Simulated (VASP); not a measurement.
# LiNbO3 (R-3) in VASP: notebook, part 2 of 2

VASP 6.6.1. The steps go on from the part before.

### Step 3. Single point, LDA (the distance across one plane changed)

INCAR reads:

```
  ALGO = Normal
  EDIFF = 1E-6
  ENCUT = 520
  ISIF = 2
  ISMEAR = 0
  ISYM = 0
  LASPH = True
  LCHARG = False
  LREAL = Auto
  LWAVE = False
  NBANDS = 84
  NELM = 80
  PREC = Accurate
  SIGMA = 0.05
```

KPOINTS reads:

```
k-points
0
Gamma
  5 5 3
```

POSCAR reads:

```
LiNbO3
1.0
   -5.1456823027      0.0000000000      0.0000000000
   -2.5728411514     -4.4562915940      0.0000000000
   -2.5728411514     -1.4854305313      8.9395853001
Li Nb O
4 4 12
Direct
    0.3128605908      0.3128605908      0.8114182275
    0.8184536915      0.8184536915      0.2946389256
    0.1759532079      0.1759532079      0.2221403762
    0.6703601073      0.6703601073      0.7389196780
    0.4227269785      0.4227269785      0.4818190644
    0.9171338779      0.9171338779      0.9985983663
    0.0660868203      0.0660868203      0.5517395392
    0.5716799209      0.5716799209      0.0349602374
    0.5867634168      0.8503738146      0.1222873317
    0.0811703162      0.3447807140      0.6390666335
    0.1905754369      0.5867634168      0.1222873317
    0.6849823363      0.0811703162      0.6390666335
    0.8503738146      0.1905754369      0.1222873317
    0.3447807140      0.6849823363      0.6390666335
    0.9020503820      0.6384399842      0.9112712719
    0.4076434826      0.1440330848      0.3944919701
    0.2982383619      0.9020503820      0.9112712719
    0.8038314625      0.4076434826      0.3944919701
    0.6384399842      0.2982383619      0.9112712719
    0.1440330848      0.8038314625      0.3944919701
```

Potentials or basis: VASP PAW LDA potentials, release 64 (Li_sv, Nb_sv, O).

Launch:

```bash
$ cat potpaw_LDA.64/Li_sv/POTCAR potpaw_LDA.64/Nb_sv/POTCAR potpaw_LDA.64/O/POTCAR > POTCAR
$ mpirun -np 1 vasp_std > vasp.out
```

OUTCAR:

```text
EDIFF = 1E-6
   ENCUT = 520
   ISIF = 2
   ISMEAR = 0
   ISYM = 0
   LASPH = True
   LREAL = Auto
   NELM = 80
   PREC = Accurate

 ion  position               nearest neighbor table
   1  0.313  0.313  0.811-  17 2.10  15 2.10  19 2.10  10 2.19  12 2.19  14 2.19
   2  0.818  0.818  0.295-  20 2.10  16 2.10  18 2.10  13 2.19  11 2.19   9 2.19   6 2.65
   3  0.176  0.176  0.222-  13 2.10   9 2.10  11 2.10  20 2.19  18 2.19  16 2.19
   4  0.670  0.670  0.739-  14 2.10  10 2.10  12 2.10  19 2.19  17 2.19  15 2.19   8 2.65
   5  0.423  0.423  0.482-  16 1.88  20 1.88  18 1.88  10 2.10  12 2.10  14 2.10   7 3.04   7 3.04
                             7 3.04
   6  0.917  0.917  0.999-  17 1.88  19 1.88  15 1.88   9 1.91  11 1.91  13 1.91   2 2.65   8 2.99
                             8 2.99   8 2.99
   7  0.066  0.066  0.552-  10 1.88  14 1.88  12 1.88  16 2.10  18 2.10  20 2.10   5 3.04   5 3.04
                             5 3.04
   8  0.572  0.572  0.035-   9 1.88  13 1.88  11 1.88  15 1.91  17 1.91  19 1.91   4 2.65   6 2.99
                             6 2.99   6 2.99
   9  0.587  0.850  0.122-   8 1.88   6 1.91   3 2.10   2 2.19
  10  0.081  0.345  0.639-   7 1.88   4 2.10   5 2.10   1 2.19
  11  0.191  0.587  0.122-   8 1.88   6 1.91   3 2.10   2 2.19
  12  0.685  0.081  0.639-   7 1.88   4 2.10   5 2.10   1 2.19
  13  0.850  0.191  0.122-   8 1.88   6 1.91   3 2.10   2 2.19
  14  0.345  0.685  0.639-   7 1.88   4 2.10   5 2.10   1 2.19
  15  0.902  0.638  0.911-   6 1.88   8 1.91   1 2.10   4 2.19
  16  0.408  0.144  0.394-   5 1.88   2 2.10   7 2.10   3 2.19
  17  0.298  0.902  0.911-   6 1.88   8 1.91   1 2.10   4 2.19
  18  0.804  0.408  0.394-   5 1.88   2 2.10   7 2.10   3 2.19
  19  0.638  0.298  0.911-   6 1.88   8 1.91   1 2.10   4 2.19
  20  0.144  0.804  0.394-   5 1.88   2 2.10   7 2.10   3 2.19

IMPORTANT INFORMATION: All symmetrisations will be switched off!
NOSYMM: (Re-)initialisation of all symmetry stuff for point group C_1.

----------------------------------------------------------------------------------------

                                     Primitive cell

  volume of cell :     204.9906

  direct lattice vectors                    reciprocal lattice vectors
    -5.145682303  0.000000000  0.000000000    -0.194337688  0.112200916 -0.037287337
    -2.572841151 -4.456291594  0.000000000     0.000000000 -0.224401833 -0.037287337
    -2.572841151 -1.485430531  8.939585300     0.000000000  0.000000000  0.111862012

  length of vectors
     5.145682303  5.145682303  9.420307893     0.227478632  0.227478632  0.111862012

  position of ions in fractional coordinates (direct lattice)
     0.312860591  0.312860591  0.811418227
     0.818453691  0.818453691  0.294638926
     0.175953208  0.175953208  0.222140376
     0.670360107  0.670360107  0.738919678
     0.422726979  0.422726979  0.481819064
     0.917133878  0.917133878  0.998598366
[... 12 lines left out ...]
     0.638439984  0.298238362  0.911271272
     0.144033085  0.803831462  0.394491970

  ion indices of the primitive-cell ions
   primitive index   ion index
                 1           1
                 2           2
                 3           3
                 4           4
                 5           5
                 6           6
[... 12 lines left out ...]
                19          19
                20          20

[... 73 lines left out ...]
  0.000000  0.400000  0.333333      2.000000
 [... further k-points ...]
   k-points           NKPTS =     38   k-points in BZ     NKDIM =     38   number of bands    NBANDS=     84
   number of dos      NEDOS =    301   number of ions     NIONS =     20
   total plane-waves  NPLWV = 112000
   dimension x,y,z NGX =    40 NGY =   40 NGZ =   70
   dimension x,y,z NGXF=    80 NGYF=   80 NGZF=  140
   ions per type =               4   4  12
   NGX,Y,Z   is equivalent  to a cutoff of  12.92, 12.92, 12.35 a.u.
   NGXF,Y,Z  is equivalent  to a cutoff of  25.85, 25.85, 24.71 a.u.
 SYSTEM =  unknown system
   PREC   = accura    normal or accurate (medium, high low for compatibility)
   ISTART =      0    job   : 0-new  1-cont  2-samecut
   ICHARG =      2    charge: 1-file 2-atom 10-const
   ISPIN  =      1    spin polarized calculation?
   LNONCOLLINEAR =      F non collinear calculations
   LSORBIT =      F    spin-orbit coupling
   LASPH  =      T    aspherical Exc in radial PAW
   ENCUT  =  520.0 eV  38.22 Ry    6.18 a.u.   9.57  9.57 17.52*2*pi/ulx,y,z
   NELM   =     80;   NELMIN=  2; NELMDL= -5     # of ELM steps
   EDIFF  = 0.1E-05   stopping-criterion for ELM
   LREAL  =      T    real-space projection
   EDIFFG = 0.1E-04   stopping-criterion for IOM
   NSW    =      0    number of steps for IOM
   IBRION =     -1    ionic relax: 0-MD 1-quasi-New 2-CG
   NFREE  =      0    steps in history (QN), initial steepest desc. (CG)
   ISIF   =      2    stress and relaxation
   ISYM   =      0    0-nonsym 1-usesym 2-fastsym
   POTIM  = 0.5000    time-step for ionic-motion
   TEBEG  =    0.0;   TEEND  =   0.0 temperature during run
   PSTRESS=    0.0 pullay stress
   NELECT =     136.0000    total number of electrons
   NUPDOWN=      -1.0000    fix difference up-down
   EMIN   =  10.00;   EMAX   =-10.00  energy-range for DOS
   EFERMI =   0.00;   METHOD = LEGACY
   ISMEAR =     0;   SIGMA  =   0.05  broadening in eV -4-tet -1-fermi 0-gaus
   EFERMI_NEDOS =   21; number of points for ismear=-14 and -15
   IALGO  =     38    algorithm
   IMIX   =      4    mixing-type and parameters
     AMIX     =   0.40;   BMIX     =  1.00
     AMIX_MAG =   1.60;   BMIX_MAG =  1.00
  volume/ion in A,a.u.               =      10.25        69.17
  Fermi-wavevector in a.u.,A,eV,Ry     =   1.427830  2.698207 27.738175  2.038698
  Thomas-Fermi vector in A             =   2.547957
   LORBIT       =      0    0 simple, 1 ext, 2 COOP (PROOUT), +10 PAW based schemes
   GGA     = CA    functional components
   LHFCALC =     F    Hartree Fock is set to
   AEXX    =    0.0000 exact exchange contribution
   IVDW    =     0    specifies the selected vdW correction
   LEPSILON=     F    determine dielectric tensor
   LRPA    =     F    only Hartree local field effects (RPA)
 non-spin polarized calculation
 Gauss-broadening in eV      SIGMA  =   0.05
  energy-cutoff  :      520.00
  volume of cell :      204.99
 maximum number of plane-waves:      5553
 NGX is ok and might be reduce to    40
   NGX = 19   NGY = 19   NGZ = 35

 number of electron     135.9999988 magnetization

 Free energy of the ion-electron system (eV)
  ---------------------------------------------------
  ext. energy  EPLUGINS =         0.00000000
  ---------------------------------------------------
  free energy    TOTEN  =      -172.57991394 eV

  energy without entropy =     -172.57991394  energy(sigma->0) =     -172.57991394

 E-fermi :   3.8639     XC(G=0): -11.4355

 val. band max:        3.6215152931   @ k =   0.0000   0.4000   0.0000
 cond. band min:       7.1847389246   @ k =   0.0000   0.0000   0.3333
 fundamental gap:      3.5632236315
 Fermi energy:         3.8638974327

 k-point     1 :       0.0000    0.0000    0.0000
  band No.  band energies     occupation
      1     -50.1584      2.00000
      2     -50.0558      2.00000
      3     -49.8326      2.00000
      4     -49.6896      2.00000
      5     -37.8998      2.00000
      6     -37.8997      2.00000
[... 1981 lines left out ...]
     79       9.1770      0.00000
     80       9.3969      0.00000

 [... further k-points ...]

 [bands above 80 left out]

------------------------ aborting loop because EDIFF is reached ----------------------------------------

  FORCE on cell =-STRESS in cart. coord.  units (eV):
  Direction    XX          YY          ZZ          XY          YZ          ZX
  --------------------------------------------------------------------------------------
  -------------------------------------------------------------------------------------
  Total       14.9427693     14.9401584     22.9877944      0.0000699     -0.0018278     -0.0002699
  in kB      116.7905574    116.7701511    179.6693279      0.0005467     -0.0142856     -0.0021096
  external PRESSURE =     137.7433455 kB  Pullay stress =       0.0000000 kB

 VOLUME and BASIS-vectors are now :
 -----------------------------------------------------------------------------
  energy-cutoff  :      520.00
  volume of cell :      204.99
      direct lattice vectors                 reciprocal lattice vectors
    -5.145682303  0.000000000  0.000000000    -0.194337688  0.112200916 -0.037287337
    -2.572841151 -4.456291594  0.000000000     0.000000000 -0.224401833 -0.037287337
    -2.572841151 -1.485430531  8.939585300     0.000000000  0.000000000  0.111862012

 POSITION                                       TOTAL-FORCE (eV/Angst)
 -----------------------------------------------------------------------------------
     -4.50247     -2.59950      7.25374         0.000354      0.000008     -0.039506
     -7.07531     -4.08493      2.63395         0.000920      0.000738      0.549576
     -1.92963     -1.11407      1.98584         0.001122      0.000541      0.039762
     -7.07531     -4.08493      6.60564        -0.000830     -0.000674     -0.547506
     -4.50247     -2.59950      4.30726        -0.000392     -0.000245      0.032716
     -9.64815     -5.57036      8.92706        -0.000982     -0.000287     -2.262341
[... 12 lines left out ...]
     -6.39709     -2.68267      8.14639         1.683098     -0.049013     -3.421680
     -3.82424     -4.16810      3.52659         0.046485     -0.021228     -0.026792
 -----------------------------------------------------------------------------------
    total drift:                               -0.001563      0.005466      0.017474

  FREE ENERGIE OF THE ION-ELECTRON SYSTEM (eV)
  ---------------------------------------------------
  free  energy   TOTEN  =      -172.5799139436 eV

  energy  without entropy=     -172.5799139436  energy(sigma->0) =     -172.57991394
```

Run time: 28 min. Hardware: 1 thread of Intel Xeon Platinum 8259CL at 2.50GHz (Skylake/Cascade Lake), shared host; peak memory 0.52 GiB.

What came out:

```yaml
Free_energy: -172.5799 eV
Largest_force: 3.816 eV/Å
Band_gap_on_the_k_mesh: 3.56 eV (least direct gap 3.71 eV)
```

Forces on the atoms (eV/Å):
```
Li   0.000  0.000 -0.040
Li   0.001  0.001  0.550
Li   0.001  0.001  0.040
Li  -0.001 -0.001 -0.548
Nb   0.000  0.000  0.033
Nb  -0.001  0.000 -2.262
Nb   0.000  0.000 -0.033
Nb   0.000 -0.001  2.260
O    0.802 -1.481  3.423
O    0.004 -0.054  0.024
O    0.883  1.434  3.423
O    0.046  0.030  0.029
O   -1.686  0.048  3.423
O   -0.048  0.022  0.025
O   -0.800  1.485 -3.421
O   -0.003  0.049 -0.027
O   -0.883 -1.433 -3.425
O   -0.044 -0.029 -0.025
O    1.683 -0.049 -3.422
O    0.046 -0.021 -0.027
```

Caveat: the cell differs from its parent crystal (the distance across one plane changed); the cutoff is under 1.25 times the usual one of these potentials, so pressure, stress and relaxed cells hold a basis-set (Pulay) error; an odd mesh through Γ misses points on the zone boundary, where band edges can lie; forces of over 1 eV/Å act on the atoms, so gaps and moduli don't describe the material at rest.
